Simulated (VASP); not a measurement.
Na2Au2O3 (a cell with a defect): single point with PBE

System: Na2Au2O3 (a cell with a defect).

```
CELL_PARAMETERS angstrom
3.90826 -0.02285 -0.02713
1.98749 -5.64304 0.00713
0.03960 0.02069 -5.72600
ATOMIC_POSITIONS crystal
Na 0.32035 0.38071 0.74685
Na 0.69563 0.61375 0.25686
Au 0.00753 0.02550 0.75198
Au 0.00899 0.95979 0.24913
O 0.11781 0.77690 0.00273
O 0.88886 0.23580 0.00398
O 0.11542 0.76582 0.49886
```

```json
{
 "Program": "VASP 6.6.1",
 "Task": "single point",
 "Functional": "PBE",
 "Potentials or basis": "VASP PAW PBE potentials, release 64 (Na_pv, Au, O)",
 "Cutoff": "520 eV",
 "k mesh": "5 × 3 × 3, shifted",
 "Occupations": "fermi-dirac, width 0.121 eV",
 "Spin": "no spin polarisation"
}
```

The pressure is 16.2 GPa. The largest force is 11.988 eV/Å. The band gap on the k mesh is 1.28 eV.

Forces on the atoms (eV/Å):
```
Na    0.011  -0.743  -0.415
Na   -0.055   0.873   0.308
Au   -0.301   2.135   7.082
Au    0.029 -10.772  -5.261
O     0.198   7.216   5.115
O    -0.069  -2.419  -3.102
O     0.186   3.709  -3.728
```

Stress tensor (GPa, compression positive):
```
 2.30  0.50  0.89
 0.50 17.29  3.85
 0.89  3.85 28.95
```

Levels at points of the mesh, in eV from the valence-band top:
```csv
k point,band 25,band 26,band 27,band 28,band 29,band 30
"(0.00, 0.50, 0.00)",-0.74,-0.28,-0.10,1.64,2.72,3.54
```

It took 3.4 min on 1 thread of Intel Xeon 8259CL (shared host), peak memory 0.3 GiB.

Caveat: spin-orbit coupling is left out, which moves the levels of the heavy elements.
